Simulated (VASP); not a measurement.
# TaN (P-62m) in VASP: notebook

Runs on TaN. Level: r2SCAN. Tasks: single point.

Everything below comes from runs of VASP 6.6.1. Logs are shortened: lines on timing, memory, paths and dates and some standing lists are left out, and cuts for length are marked.

**1. The cell of the first run**

It takes space group P-62m (No. 189, hexagonal). The conventional cell has a = 5.271 Å, b = 5.271 Å, c = 2.832 Å, α = 90.00°, β = 90.00°, γ = 120.00°. Within 2.9 Å of Ta (site symmetry -6) lie 6 N at 2.15 Å and 2 Ta at 2.83 Å. Within 2.7 Å of Ta (site symmetry -62m) lie 3 N at 2.07 Å. Within 2.7 Å of N (site symmetry m2m) lie 5 Ta at 2.07 to 2.15 Å.

**2. Single point, r2SCAN**

Contents of POSCAR:

```
TaN
1.0
    5.2708664824      0.0000000000      0.0000000000
   -2.6354332412      4.5647042737      0.0000000000
    0.0000000000      0.0000000000      2.8322228773
Ta N
3 3
Direct
    0.3333333333      0.6666666667      0.5000000000
    0.6666666667      0.3333333333      0.5000000000
    0.0000000000      0.0000000000      0.0000000000
    0.3924063645      0.0000000000      0.0000000000
    0.6075936355      0.6075936355      0.0000000000
    0.0000000000      0.3924063645      0.0000000000
```

Contents of INCAR.step1:

```
SYSTEM = TaN
PREC = Accurate
ENCUT = 520
ISMEAR = 0
SIGMA = 0.15
LREAL = .FALSE.
LASPH = .TRUE.
NELM = 60
NBANDS = 33
GGA = PE
ALGO = Normal
EDIFF = 1E-4
LWAVE = .TRUE.
LCHARG = .FALSE.
```

Contents of INCAR.step2:

```
SYSTEM = TaN
PREC = Accurate
ENCUT = 520
EDIFF = 1E-6
ISMEAR = 0
SIGMA = 0.15
LREAL = .FALSE.
LASPH = .TRUE.
NELM = 60
ALGO = Normal
ISIF = 2
LWAVE = .FALSE.
LCHARG = .FALSE.
METAGGA = R2SCAN
LMIXTAU = .TRUE.
NBANDS = 33
ISTART = 1
```

Contents of KPOINTS:

```
regular mesh
0
G
  12 12 18
  0 0 0
```

Potentials or basis: VASP PAW PBE potentials, release 64 (Ta_pv, N).

Launch:

```bash
$ cat potpaw_PBE.64/Ta_pv/POTCAR potpaw_PBE.64/N/POTCAR > POTCAR
$ cp INCAR.step1 INCAR
$ mpirun -np 1 vasp_std > vasp.out
$ cp INCAR.step2 INCAR
$ mpirun -np 1 vasp_std > vasp.out
```

OUTCAR:

```text
SYSTEM = TaN
   PREC = Accurate
   ENCUT = 520
   EDIFF = 1E-6
   ISMEAR = 0
   LREAL = .FALSE.
   LASPH = .TRUE.
   NELM = 60
   ISIF = 2
   METAGGA = R2SCAN
   ISTART = 1

 ion  position               nearest neighbor table
   1  0.333  0.667  0.500-   4 2.15   4 2.15   6 2.15   6 2.15   5 2.15   5 2.15   2 3.04   2 3.04
                             2 3.04   3 3.36   3 3.36   3 3.36   3 3.36   3 3.36   3 3.36
   2  0.667  0.333  0.500-   6 2.15   6 2.15   4 2.15   4 2.15   5 2.15   5 2.15   1 3.04   1 3.04
                             1 3.04   3 3.36   3 3.36   3 3.36   3 3.36   3 3.36   3 3.36
   3  0.000  0.000  0.000-   5 2.07   6 2.07   4 2.07   2 3.36   1 3.36   1 3.36   2 3.36   1 3.36
                             1 3.36   2 3.36   2 3.36   2 3.36   2 3.36   1 3.36   1 3.36
   4  0.392  0.000  0.000-   3 2.07   1 2.15   1 2.15   2 2.15   2 2.15
   5  0.608  0.608  0.000-   3 2.07   2 2.15   2 2.15   1 2.15   1 2.15
   6  0.000  0.392  0.000-   3 2.07   2 2.15   2 2.15   1 2.15   1 2.15

  LATTYP: Found a hexagonal cell.
 ALAT       =     5.2708664824
 C/A-ratio  =     0.5373353483

  Lattice vectors:

 A1 = (   5.2708664824,   0.0000000000,   0.0000000000)
 A2 = (  -2.6354332412,   4.5647042737,   0.0000000000)
 A3 = (   0.0000000000,   0.0000000000,   2.8322228773)

Analysis of symmetry for initial positions (statically):
=====================================================================
 Subroutine PRICEL returns:
 Original cell was already a primitive cell.

 Routine SETGRP: Setting up the symmetry group for a
 hexagonal supercell.

 Subroutine GETGRP returns: Found 12 space group operations
 (whereof 12 operations were pure point group operations)
 out of a pool of 24 trial point group operations.

The static configuration has the point symmetry D_3h.

Analysis of symmetry for dynamics (positions and initial velocities):
=====================================================================
 Subroutine PRICEL returns:
 Original cell was already a primitive cell.

 Routine SETGRP: Setting up the symmetry group for a
 hexagonal supercell.

 Subroutine GETGRP returns: Found 12 space group operations
 (whereof 12 operations were pure point group operations)
 out of a pool of 24 trial point group operations.

The dynamic configuration has the point symmetry D_3h.

 Subroutine INISYM returns: Found 12 space group operations
 (whereof 12 operations are pure point group operations),
 and found     1 'primitive' translations

----------------------------------------------------------------------------------------

                                     Primitive cell

  volume of cell :      68.1431

  direct lattice vectors                    reciprocal lattice vectors
     5.270866482  0.000000000  0.000000000     0.189722127  0.109536121  0.000000000
    -2.635433241  4.564704274  0.000000000     0.000000000  0.219072242  0.000000000
     0.000000000  0.000000000  2.832222877     0.000000000  0.000000000  0.353079557

  length of vectors
     5.270866482  5.270866482  2.832222877     0.219072242  0.219072242  0.353079557

  position of ions in fractional coordinates (direct lattice)
     0.333333333  0.666666667  0.500000000
     0.666666667  0.333333333  0.500000000
     0.000000000  0.000000000  0.000000000
     0.392406364  0.000000000  0.000000000
     0.607593636  0.607593636  0.000000000
     0.000000000  0.392406364  0.000000000

  ion indices of the primitive-cell ions
   primitive index   ion index
                 1           1
                 2           2
                 3           3
                 4           4
                 5           5
                 6           6

----------------------------------------------------------------------------------------

 KPOINTS: regular mesh

Automatic generation of k-mesh.
 Grid dimensions read from file:
 generate k-points for:   12   12   18

 Generating k-lattice:

  Cartesian coordinates                     Fractional coordinates (reciprocal lattice)
     0.015810177  0.009128010  0.000000000     0.083333333  0.000000000  0.000000000
     0.000000000  0.018256020  0.000000000     0.000000000  0.083333333  0.000000000
     0.000000000  0.000000000  0.019615531     0.000000000  0.000000000  0.055555556

  Length of vectors
     0.018256020  0.018256020  0.019615531

  Shift w.r.t. Gamma in fractional coordinates (k-lattice)
     0.000000000  0.000000000  0.000000000

 Subroutine IBZKPT returns following result:
 ===========================================

 Found    190 irreducible k-points:

 Following reciprocal coordinates:
            Coordinates               Weight
  0.000000  0.000000  0.000000      1.000000
  0.083333  0.000000  0.000000      6.000000
  0.166667  0.000000  0.000000      6.000000
  0.250000  0.000000  0.000000      6.000000
  0.333333  0.000000  0.000000      6.000000
  0.416667  0.000000  0.000000      6.000000
[... 16 lines left out ...]
  0.250000  0.000000  0.055556     12.000000
  0.333333  0.000000  0.055556     12.000000
 [... further k-points ...]
   k-points           NKPTS =    190   k-points in BZ     NKDIM =    190   number of bands    NBANDS=     33
   number of dos      NEDOS =    301   number of ions     NIONS =      6
   total plane-waves  NPLWV =  38400
   dimension x,y,z NGX =    40 NGY =   40 NGZ =   24
   dimension x,y,z NGXF=    80 NGYF=   80 NGZF=   48
   ions per type =               3   3
   NGX,Y,Z   is equivalent  to a cutoff of  12.62, 12.62, 14.09 a.u.
   NGXF,Y,Z  is equivalent  to a cutoff of  25.23, 25.23, 28.18 a.u.
 SYSTEM =  TaN
   PREC   = accura    normal or accurate (medium, high low for compatibility)
   ISTART =      1    job   : 0-new  1-cont  2-samecut
   ICHARG =      0    charge: 1-file 2-atom 10-const
   ISPIN  =      1    spin polarized calculation?
   LNONCOLLINEAR =      F non collinear calculations
   LSORBIT =      F    spin-orbit coupling
   LASPH  =      T    aspherical Exc in radial PAW
   ENCUT  =  520.0 eV  38.22 Ry    6.18 a.u.   9.80  9.80  5.27*2*pi/ulx,y,z
   NELM   =     60;   NELMIN=  2; NELMDL=  0     # of ELM steps
   EDIFF  = 0.1E-05   stopping-criterion for ELM
   LREAL  =      F    real-space projection
   EDIFFG = 0.1E-04   stopping-criterion for IOM
   NSW    =      0    number of steps for IOM
   IBRION =     -1    ionic relax: 0-MD 1-quasi-New 2-CG
   NFREE  =      0    steps in history (QN), initial steepest desc. (CG)
   ISIF   =      2    stress and relaxation
   ISYM   =      2    0-nonsym 1-usesym 2-fastsym
   POTIM  = 0.5000    time-step for ionic-motion
   TEBEG  =    0.0;   TEEND  =   0.0 temperature during run
   PSTRESS=    0.0 pullay stress
   NELECT =      48.0000    total number of electrons
   NUPDOWN=      -1.0000    fix difference up-down
   EMIN   =  10.00;   EMAX   =-10.00  energy-range for DOS
   EFERMI =   0.00;   METHOD = LEGACY
   ISMEAR =     0;   SIGMA  =   0.15  broadening in eV -4-tet -1-fermi 0-gaus
   EFERMI_NEDOS =   21; number of points for ismear=-14 and -15
   IALGO  =     38    algorithm
   IMIX   =      4    mixing-type and parameters
     AMIX     =   0.40;   BMIX     =  1.00
     AMIX_MAG =   1.60;   BMIX_MAG =  1.00
  volume/ion in A,a.u.               =      11.36        76.64
  Fermi-wavevector in a.u.,A,eV,Ry     =   1.456625  2.752623 28.868264  2.121758
  Thomas-Fermi vector in A             =   2.573522
   LORBIT       =      0    0 simple, 1 ext, 2 COOP (PROOUT), +10 PAW based schemes
   METAGGA = R2SCAN    functional components
   LHFCALC =     F    Hartree Fock is set to
   AEXX    =    0.0000 exact exchange contribution
   IVDW    =     0    specifies the selected vdW correction
   LEPSILON=     F    determine dielectric tensor
   LRPA    =     F    only Hartree local field effects (RPA)
 non-spin polarized calculation
 Gauss-broadening in eV      SIGMA  =   0.15
  energy-cutoff  :      520.00
  volume of cell :       68.14
 maximum number of plane-waves:      1860
 NGX is ok and might be reduce to    40

 number of electron      47.9999998 magnetization

 Free energy of the ion-electron system (eV)
  ---------------------------------------------------
  ext. energy  EPLUGINS =         0.00000000
  ---------------------------------------------------
  free energy    TOTEN  =      -181.19457348 eV

  energy without entropy =     -181.18885017  energy(sigma->0) =     -181.19171183

 E-fermi :   8.3492     XC(G=0): -13.9701

 val. band max:        8.2699684225   @ k =   0.1667   0.0833   0.1667
 cond. band min:       8.3679709890   @ k =   0.2500   0.0000   0.3889
 fundamental gap:      0.0980025665
 Fermi energy:         8.3492024976

 k-point     1 :       0.0000    0.0000    0.0000
  band No.  band energies     occupation
      1     -29.2807      2.00000
      2     -29.2807      2.00000
      3     -28.9329      2.00000
      4     -28.9329      2.00000
      5     -28.6359      2.00000
      6     -28.5403      2.00000
[... 25 lines left out ...]
     32      11.8361      0.00000
     33      11.8361      0.00000

 k-point     2 :       0.0833    0.0000    0.0000
  band No.  band energies     occupation
      1     -29.2862      2.00000
      2     -29.2792      2.00000
      3     -28.9291      2.00000
      4     -28.9262      2.00000
      5     -28.6344      2.00000
      6     -28.5418      2.00000
[... 25 lines left out ...]
     32      11.8152      0.00000
     33      11.8883      0.00000

 k-point     3 :       0.1667    0.0000    0.0000
  band No.  band energies     occupation
      1     -29.3004      2.00000
      2     -29.2723      2.00000
      3     -28.9231      2.00000
      4     -28.9088      2.00000
      5     -28.6300      2.00000
      6     -28.5459      2.00000
[... 25 lines left out ...]
     32      11.7510      0.00000
     33      12.0340      0.00000

 k-point     4 :       0.2500    0.0000    0.0000
  band No.  band energies     occupation
      1     -29.3182      2.00000
      2     -29.2559      2.00000
      3     -28.9273      2.00000
      4     -28.8868      2.00000
      5     -28.6232      2.00000
      6     -28.5523      2.00000
[... 673 lines left out ...]
     32      11.7529      0.00000
     33      11.9745      0.00000

 k-point    23 :       0.2500    0.0000    0.0556
  band No.  band energies     occupation
      1     -29.3119      2.00000
      2     -29.2501      2.00000
      3     -28.9232      2.00000
      4     -28.8823      2.00000
      5     -28.6601      2.00000
      6     -28.5846      2.00000
[... 25 lines left out ...]
     32      11.9430      0.00000
     33      12.1971      0.00000

 k-point    24 :       0.3333    0.0000    0.0556
  band No.  band energies     occupation
      1     -29.3279      2.00000
      2     -29.2227      2.00000
      3     -28.9458      2.00000
      4     -28.8620      2.00000
      5     -28.6525      2.00000
      6     -28.5929      2.00000
[... 25 lines left out ...]
     32      12.2554      0.00000
     33      12.4579      0.00000

 [... further k-points ...]
[... 5 lines left out ...]
  --------------------------------------------------------------------------------------
  -------------------------------------------------------------------------------------
  Total       -1.9933844     -1.9933844      7.1235545      0.0000000      0.0000000      0.0000000
  in kB      -46.8683384    -46.8683384    167.4885976      0.0000000      0.0000000      0.0000000
  external PRESSURE =      24.5839736 kB  Pullay stress =       0.0000000 kB

 VOLUME and BASIS-vectors are now :
 -----------------------------------------------------------------------------
  energy-cutoff  :      520.00
  volume of cell :       68.14
      direct lattice vectors                 reciprocal lattice vectors
     5.270866482  0.000000000  0.000000000     0.189722127  0.109536121  0.000000000
    -2.635433241  4.564704274  0.000000000     0.000000000  0.219072242  0.000000000
     0.000000000  0.000000000  2.832222877     0.000000000  0.000000000  0.353079557

 POSITION                                       TOTAL-FORCE (eV/Angst)
 -----------------------------------------------------------------------------------
     -0.00000      3.04314      1.41611        -0.000000      0.000000      0.000000
      2.63543      1.52157      1.41611        -0.000000      0.000000      0.000000
      0.00000      0.00000      0.00000        -0.000000      0.000000      0.000000
      2.06832      0.00000      0.00000        -0.179222      0.000000     -0.000000
      1.60127      2.77349      0.00000         0.089611      0.155211      0.000000
     -1.03416      1.79122      0.00000         0.089611     -0.155211     -0.000000
 -----------------------------------------------------------------------------------
    total drift:                                0.000005      0.000009      0.000000

  FREE ENERGIE OF THE ION-ELECTRON SYSTEM (eV)
  ---------------------------------------------------
  free  energy   TOTEN  =      -181.1945734823 eV

  energy  without entropy=     -181.1888501719  energy(sigma->0) =     -181.19171183
```

Run time: 28 min. Hardware: 1 thread of Intel Xeon 8259CL, shared host; peak memory 0.45 GiB.

What came out:

```yaml
Free_energy: -181.1946 eV
Pressure: 2.5 GPa
Largest_force: 0.179 eV/Å
Band_gap_on_the_k_mesh: zero (bands 24 and 25 overlap by 3.24 eV)
```

Forces in eV/Å, atoms in the order of the input:
```
Ta   0.000  0.000  0.000
Ta   0.000  0.000  0.000
Ta   0.000  0.000  0.000
N   -0.179  0.000  0.000
N    0.090  0.155  0.000
N    0.090 -0.155  0.000
```

Stress tensor (GPa, compression positive):
```
-4.69  0.00  0.00
 0.00 -4.69  0.00
 0.00  0.00 16.75
```

Levels at points of the mesh, in eV from the Fermi level:
| k point | band 22 | band 23 | band 24 | band 25 | band 26 | band 27 |
| --- | --- | --- | --- | --- | --- | --- |
| (0.00, 0.00, 0.00) | -3.31 | -2.38 | -1.09 | -1.09 | 1.09 | 1.09 |
| (0.50, 0.00, 0.00) | -4.26 | -3.16 | -2.88 | 1.54 | 1.99 | 2.11 |
| (0.00, 0.00, 0.50) | -3.05 | -3.05 | 1.79 | 1.79 | 2.20 | 2.20 |
| (0.50, 0.00, 0.50) | -3.41 | -1.96 | -1.19 | 0.52 | 1.48 | 3.17 |

Caveat: the stress differs along the axes, from -5 to 17 GPa; the PAW data sets were made with another functional, which shifts forces and pressure a little; spin-orbit coupling is left out, which moves the levels of the heavy elements.

**3. Single point, r2SCAN**

POSCAR: that of step 2 with these lines changed.

```diff
@@ -2,5 +2,5 @@
 1.0
-    5.2708664824      0.0000000000      0.0000000000
-   -2.6354332412      4.5647042737      0.0000000000
-    0.0000000000      0.0000000000      2.8322228773
+    5.3461747496      0.0000000000      0.0000000000
+   -2.6730873748      4.6299231462      0.0000000000
+    0.0000000000      0.0000000000      2.7529933099
 Ta N
```

Contents of INCAR.step1:

```
  PREC = Accurate
  ENCUT = 520
  ISMEAR = 0
  SIGMA = 0.15
  LREAL = F
  LASPH = T
  NELM = 80
  NBANDS = 33
  GGA = PE
  ALGO = Normal
  EDIFF = 1E-4
  LWAVE = T
  LCHARG = F
```

Contents of INCAR.step2:

```
  PREC = Accurate
  ENCUT = 520
  EDIFF = 1E-6
  ISMEAR = 0
  SIGMA = 0.15
  LREAL = F
  LASPH = T
  NELM = 80
  ALGO = Normal
  ISIF = 2
  LWAVE = F
  LCHARG = F
  METAGGA = R2SCAN
  LMIXTAU = T
  NBANDS = 33
  ISTART = 1
```

Contents of KPOINTS:

```
regular mesh
0
Gamma
  12 12 18
```

Potentials or basis: VASP PAW PBE potentials, release 64 (Ta_pv, N).

Launch:

```bash
$ cat potpaw_PBE.64/Ta_pv/POTCAR potpaw_PBE.64/N/POTCAR > POTCAR
$ cp INCAR.step1 INCAR
$ mpirun -np 1 vasp_std > vasp.out
$ cp INCAR.step2 INCAR
$ mpirun -np 1 vasp_std > vasp.out
```

Run time: 52 min. Hardware: 1 thread of Intel Xeon 8259CL, shared host; peak memory 0.4 GiB.

It converged, with:

```
Free energy            : -180.7864 eV
Pressure               : 4.3 GPa
Largest force          : 0.329 eV/Å
Band gap on the k mesh : zero (bands 24 and 25 overlap by 3.05 eV)
```

Forces in eV/Å, atoms in the order of the input:
```
Ta   0.000  0.000  0.000
Ta   0.000  0.000  0.000
Ta   0.000  0.000  0.000
N   -0.329  0.000  0.000
N    0.164  0.285  0.000
N    0.164 -0.285  0.000
```

Stress tensor (GPa, compression positive):
```
-11.19   0.00   0.00
  0.00 -11.19   0.00
  0.00   0.00  35.35
```

Levels at points of the mesh, in eV from the Fermi level:
```tsv
k point	band 20	band 21	band 22	band 23	band 24	band 25	band 26	band 27	band 28	band 29
(0.00, 0.00, 0.00)	-5.28	-4.49	-2.93	-2.72	-1.16	-1.16	0.63	1.58	1.58	1.95
(0.50, 0.00, 0.00)	-4.72	-4.28	-4.10	-3.30	-3.00	1.70	1.97	2.24	2.41	3.18
(0.00, 0.00, 0.50)	-4.91	-4.53	-3.01	-3.01	1.63	1.63	2.06	2.06	3.14	3.45
(0.50, 0.00, 0.50)	-4.90	-4.47	-3.36	-1.72	-1.36	0.57	1.46	3.01	3.23	3.54
```

Caveat: the stress differs along the axes, from -11 to 35 GPa; the PAW data sets were made with another functional, which shifts forces and pressure a little; spin-orbit coupling is left out, which moves the levels of the heavy elements.

The gap in the log of VASP goes by the Fermi energy; the results here count the filled bands.